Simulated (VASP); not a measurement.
# SiO2 (P1) in VASP: further runs

Runs on SiO2. Level: PBEsol. Tasks: single point.

All numbers are computed with VASP 6.6.1; they aren't measurements. Logs are shortened: lines on timing, memory, paths and dates and some standing lists are left out, and cuts for length are marked.

### Step 1. The cell of the first run

The typed cell holds 18 atoms: a = 7.785 Å, b = 7.785 Å, c = 7.785 Å, α = 110.69°, β = 110.69°, γ = 110.69°.

### Step 2. Single point, PBEsol

INCAR

```
SYSTEM = SiO2
ALGO = Normal ; EDIFF = 1E-6
ENCUT = 520 ; GGA = PS
GGA_COMPAT = .FALSE. ; ISIF = 2
ISMEAR = -1 ; LASPH = .TRUE.
LCHARG = .FALSE. ; LREAL = .FALSE.
LWAVE = .FALSE. ; NBANDS = 63
NELM = 120 ; PREC = Accurate
SIGMA = 0.1034
```

KPOINTS

```
k-points
0
G
  3 3 3
  0 0 0
```

POSCAR

```
SiO2
1.0
    6.4038845561      3.6972844723      2.4347592484
   -6.4038845561      3.6972844723      2.4347592484
    0.0000000000     -7.3945689446      2.4347592485
Si O
6 12
Direct
    0.2248375052      0.6373694578      0.9252568294
    0.7447115820      0.9158756607      0.1613099338
    0.7041064619      0.1452996988     -0.1214656051
    0.1572261344     -0.1852002446      0.6387453809
    0.9672743705      0.1127842635      0.6702232482
   -0.0277781220      0.6561458248      0.1373708404
    0.4412211169     -0.0351981522      0.7491417612
    0.8046009952      0.0850786553      0.0865314478
    0.0959431380      0.3716364277      0.8424152529
    0.4801149239      0.7461456409      0.0249736187
    0.7981237832      0.0330144254      0.7523625020
    0.8465599401      0.7716246417      0.0958715421
    0.1185760912      0.0090570963      0.6671685989
    0.0824078754      0.6824627275      0.7437660322
    0.1877154138      0.7290449723      0.1319112646
    0.8311915019      0.0559476703      0.4375819484
    0.0184568659      0.6503461457      0.3692380192
    0.7815072454      0.4014775964     -0.0375635843
```

Potentials or basis: VASP PAW PBE potentials, release 64 (Si, O).

On the command line:

```bash
$ cat potpaw_PBE.64/Si/POTCAR potpaw_PBE.64/O/POTCAR > POTCAR
$ mpirun -np 1 vasp_std > vasp.out
```

OUTCAR:

```text
SYSTEM = SiO2
   EDIFF = 1E-6
   ENCUT = 520
   GGA = PS
   ISIF = 2
   ISMEAR = -1
   LASPH = .TRUE.
   LREAL = .FALSE.
   NELM = 120
   PREC = Accurate

 ion  position               nearest neighbor table
   1  0.225  0.637  0.925-  10 1.59   9 1.68  15 1.69  14 1.69   6 2.99   4 3.00
   2  0.745  0.916  0.161-   8 1.61  10 1.63  12 1.63  16 1.75   6 3.12
   3  0.704  0.145  0.879-  11 1.62   7 1.64  18 1.65   8 1.83   5 3.05   6 3.12
   4  0.157  0.815  0.639-  13 1.60  14 1.61  17 1.65   7 1.76   1 3.00   5 3.15
   5  0.967  0.113  0.670-  16 1.53   9 1.61  13 1.65  11 1.68   3 3.05   4 3.15
   6  0.972  0.656  0.137-  12 1.57  15 1.59  18 1.60  17 1.73   1 2.99   3 3.12   2 3.12
   7  0.441  0.965  0.749-   3 1.64   4 1.76
   8  0.805  0.085  0.087-   2 1.61   3 1.83
   9  0.096  0.372  0.842-   5 1.61   1 1.68
  10  0.480  0.746  0.025-   1 1.59   2 1.63
  11  0.798  0.033  0.752-   3 1.62   5 1.68
  12  0.847  0.772  0.096-   6 1.57   2 1.63
  13  0.119  0.009  0.667-   4 1.60   5 1.65
  14  0.082  0.682  0.744-   4 1.61   1 1.69
  15  0.188  0.729  0.132-   6 1.59   1 1.69
  16  0.831  0.056  0.438-   5 1.53   2 1.75
  17  0.018  0.650  0.369-   4 1.65   6 1.73
  18  0.782  0.401  0.962-   6 1.60   3 1.65

  LATTYP: Found a trigonal (rhomboedric) cell.
 ALAT       =     7.7850948918
 COS(alpha) =    -0.3532846729

  Lattice vectors:

 A1 = (   6.4038845561,   3.6972844723,   2.4347592484)
 A2 = (  -6.4038845561,   3.6972844723,   2.4347592484)
 A3 = (   0.0000000000,  -7.3945689446,   2.4347592485)

Analysis of symmetry for initial positions (statically):
=====================================================================
 Subroutine PRICEL returns:
 Original cell was already a primitive cell.

 Routine SETGRP: Setting up the symmetry group for a
 trigonal (rhombohedral) supercell.

 Subroutine GETGRP returns: Found  1 space group operations
 (whereof  1 operations were pure point group operations)
 out of a pool of 12 trial point group operations.

The static configuration has the point symmetry C_1 .

Analysis of symmetry for dynamics (positions and initial velocities):
=====================================================================
 Subroutine PRICEL returns:
 Original cell was already a primitive cell.

 Routine SETGRP: Setting up the symmetry group for a
 trigonal (rhombohedral) supercell.
[... 127 lines left out ...]
   LREAL  =      F    real-space projection
   EDIFFG = 0.1E-04   stopping-criterion for IOM
   NSW    =      0    number of steps for IOM
   IBRION =     -1    ionic relax: 0-MD 1-quasi-New 2-CG
   NFREE  =      0    steps in history (QN), initial steepest desc. (CG)
   ISIF   =      2    stress and relaxation
   ISYM   =      2    0-nonsym 1-usesym 2-fastsym
   POTIM  = 0.5000    time-step for ionic-motion
   TEBEG  =    0.0;   TEEND  =   0.0 temperature during run
   PSTRESS=    0.0 pullay stress
   NELECT =      96.0000    total number of electrons
   NUPDOWN=      -1.0000    fix difference up-down
   EMIN   =  10.00;   EMAX   =-10.00  energy-range for DOS
   EFERMI =   0.00;   METHOD = LEGACY
   ISMEAR =    -1;   SIGMA  =   0.10  broadening in eV -4-tet -1-fermi 0-gaus
   EFERMI_NEDOS =   21; number of points for ismear=-14 and -15
   IALGO  =     38    algorithm
   IMIX   =      4    mixing-type and parameters
     AMIX     =   0.40;   BMIX     =  1.00
     AMIX_MAG =   1.60;   BMIX_MAG =  1.00
  volume/ion in A,a.u.               =      19.22       129.68
  Fermi-wavevector in a.u.,A,eV,Ry     =   1.067876  2.017992 15.515519  1.140358
  Thomas-Fermi vector in A             =   2.203506
   LORBIT       =      0    0 simple, 1 ext, 2 COOP (PROOUT), +10 PAW based schemes
   GGA     = PS    functional components
   LHFCALC =     F    Hartree Fock is set to
   AEXX    =    0.0000 exact exchange contribution
   IVDW    =     0    specifies the selected vdW correction
   LEPSILON=     F    determine dielectric tensor
   LRPA    =     F    only Hartree local field effects (RPA)
 non-spin polarized calculation
  energy-cutoff  :      520.00
  volume of cell :      345.89
 maximum number of plane-waves:      9387
 NGX is ok and might be reduce to    60
   NGX = 29   NGY = 29   NGZ = 29

 number of electron      95.9999998 magnetization

 Free energy of the ion-electron system (eV)
  ---------------------------------------------------
  ext. energy  EPLUGINS =         0.00000000
  ---------------------------------------------------
  free energy    TOTEN  =      -144.89465210 eV

  energy without entropy =     -144.89465209  energy(sigma->0) =     -144.89465210

 E-fermi :   1.0217     XC(G=0):  -6.9257

 val. band max:       -1.3373358655   @ k =   0.0000   0.0000   0.0000
 cond. band min:       3.1982196281   @ k =   0.0000   0.0000   0.0000
 fundamental gap:      4.5355554936
 Fermi energy:         1.0217138691

 k-point     1 :       0.0000    0.0000    0.0000
  band No.  band energies     occupation
      1     -21.1390      2.00000
      2     -20.4512      2.00000
      3     -20.2160      2.00000
      4     -20.1885      2.00000
      5     -19.8492      2.00000
      6     -19.5562      2.00000
[... 871 lines left out ...]
     59       7.5075      0.00000
     60       7.6735      0.00000
 [bands above 60 left out]

------------------------ aborting loop because EDIFF is reached ----------------------------------------

  FORCE on cell =-STRESS in cart. coord.  units (eV):
  Direction    XX          YY          ZZ          XY          YZ          ZX
  --------------------------------------------------------------------------------------
  -------------------------------------------------------------------------------------
  Total       -6.0178690    -12.6033420     -5.2098494      1.0361215     -1.5471734     -1.2126681
  in kB      -27.8753080    -58.3798085    -24.1324888      4.7994076     -7.1666456     -5.6171873
  external PRESSURE =     -36.7958685 kB  Pullay stress =       0.0000000 kB

 VOLUME and BASIS-vectors are now :
 -----------------------------------------------------------------------------
  energy-cutoff  :      520.00
  volume of cell :      345.89
      direct lattice vectors                 reciprocal lattice vectors
     6.403884556  3.697284472  2.434759248     0.078077610  0.045078129  0.136906075
    -6.403884556  3.697284472  2.434759248    -0.078077610  0.045078129  0.136906075
     0.000000000 -7.394568945  2.434759248     0.000000000 -0.090156258  0.136906075

 POSITION                                       TOTAL-FORCE (eV/Angst)
 -----------------------------------------------------------------------------------
     -2.64181     -3.65405      4.35204        -0.557280     -2.549871     -1.280826
     -1.09612      4.94685      4.43588        -1.239779      0.003130      1.645544
      3.57853     -3.35589      4.20712         1.944746     -3.356472     -0.139261
     -4.21103     -1.12939      3.92184         1.158219      4.046333      1.076890
      5.47206     -0.96273      4.26152         0.669054     -3.006720      1.182035
      2.02411      5.00474      4.29915         1.389856     -3.748411      0.860437
[... 10 lines left out ...]
     -4.04655     -0.25760      2.52738         0.004376      1.058844      0.619237
      2.43367     -2.74297      5.22358         1.822713     -0.499500     -2.692886
 -----------------------------------------------------------------------------------
    total drift:                                0.000233      0.001245      0.000577

  FREE ENERGIE OF THE ION-ELECTRON SYSTEM (eV)
  ---------------------------------------------------
  free  energy   TOTEN  =      -144.8946520952 eV

  energy  without entropy=     -144.8946520948  energy(sigma->0) =     -144.89465210
```

It took 17 min on 1 thread of Oxide Virtual Turin-like, shared host; peak memory 0.58 GiB.

What came out:

* Free energy: -144.8947 eV
* Pressure: -3.7 GPa
* Largest force: 6.341 eV/Å
* Band gap on the k mesh: 4.54 eV

Forces on the atoms (eV/Å):
```
Si  -0.557 -2.550 -1.281
Si  -1.240  0.003  1.646
Si   1.945 -3.356 -0.139
Si   1.158  4.046  1.077
Si   0.669 -3.007  1.182
Si   1.390 -3.748  0.860
O   -1.103 -0.792 -1.268
O   -1.800  0.827  0.105
O   -0.604  2.211  2.193
O   -0.028  0.086 -0.207
O    0.575  1.811 -0.126
O   -1.709 -0.022  0.794
O   -2.240 -1.278  0.662
O    1.746 -0.872  0.959
O    0.235  1.664  0.157
O   -0.264  4.418 -4.541
O    0.004  1.059  0.619
O    1.823 -0.499 -2.693
```

Caveat: the cell stands under tension; the atoms stand as in a frame of molecular dynamics; the PAW data sets were made with another functional, which shifts forces and pressure a little.

### Step 3. Single point, PBEsol

INCAR

```
SYSTEM = SiO2
PREC = Accurate
ENCUT = 520
EDIFF = 1E-6
ISMEAR = -1
SIGMA = 0.1034
LREAL = .False.
LASPH = .True.
NELM = 120
ALGO = Normal
ISIF = 2
LWAVE = .False.
LCHARG = .False.
GGA = PS
NBANDS = 63
GGA_COMPAT = .False.
```

KPOINTS

```
Automatic mesh
0
Gamma
  3 3 3
  0 0 0
```

POSCAR

```
SiO2
1.0
    6.4038845561      3.6972844723      2.4347592484
   -6.4038845561      3.6972844723      2.4347592484
    0.0000000000     -7.3945689446      2.4347592485
Si O
6 12
Direct
    0.2268754282      0.6426465085      0.9390802908
    0.7561494338      0.9184307790      0.1706190622
    0.6793204232      0.1018604506     -0.1276205675
    0.1605712442     -0.1936398569      0.6377653609
    0.9487064333      0.1130061715      0.6741883895
   -0.0460212973      0.6078043555      0.1387983242
    0.4256321913     -0.0329571187      0.7366193337
    0.7725421490      0.0934469901      0.1033477682
    0.1040164035      0.3678764068      0.8392856983
    0.4940836565      0.7285287011      0.0533597953
    0.7689125898      0.0190883295      0.7445148736
    0.8827926486      0.7759276678      0.1582962954
    0.0533870665     -0.0434354160      0.7034318189
    0.1123040691      0.6665117487      0.7357934818
    0.1633594270      0.7108753869      0.1302419127
    0.8644718130      0.0784524906      0.4386738984
    0.0542816754      0.6519464157      0.3783456718
    0.7478678858      0.3569348548     -0.0537916389
```

Potentials or basis: VASP PAW PBE potentials, release 64 (Si, O).

On the command line:

```bash
$ cat potpaw_PBE.64/Si/POTCAR potpaw_PBE.64/O/POTCAR > POTCAR
$ mpirun -np 1 vasp_std > vasp.out
```

Run time: 18 min. Hardware: 1 thread of Oxide Virtual Turin-like, shared host; peak memory 0.56 GiB.

It converged, with:

* Free energy: -145.2367 eV
* Pressure: -1.8 GPa
* Largest force: 6.210 eV/Å
* Band gap on the k mesh: 5.01 eV (least direct gap 5.07 eV)

Forces in eV/Å, atoms in the order of the input:
```
Si   2.492 -2.742 -0.443
Si   1.634 -2.432  0.163
Si  -2.913 -3.424  3.625
Si  -3.101  3.504  1.275
Si   2.931 -2.069 -1.070
Si  -0.374 -0.936 -0.634
O   -1.657 -1.971 -3.002
O    0.024  1.904 -0.872
O   -1.279  1.044  2.593
O   -1.638  0.223 -0.763
O    3.734  4.915 -0.680
O   -5.509  0.981 -0.192
O    0.002  1.458  0.051
O    1.889 -3.028  0.570
O    2.053  4.162  0.089
O    0.184  0.589 -1.595
O    0.570 -1.951  0.448
O    0.959 -0.228  0.435
```

Stress tensor (GPa, compression positive):
```
-4.47  1.24  0.23
 1.24  0.16 -0.67
 0.23 -0.67 -1.03
```

Levels at points of the mesh, in eV from the valence-band top:
| k point | band 44 | band 45 | band 46 | band 47 | band 48 | band 49 | band 50 | band 51 | band 52 | band 53 |
| --- | --- | --- | --- | --- | --- | --- | --- | --- | --- | --- |
| (0.00, 0.00, 0.00) | -0.82 | -0.61 | -0.39 | -0.23 | -0.07 | 5.01 | 6.93 | 7.35 | 7.97 | 8.33 |

Caveat: the atoms stand as in a frame of molecular dynamics; the PAW data sets were made with another functional, which shifts forces and pressure a little. A k mesh can miss the band edges.
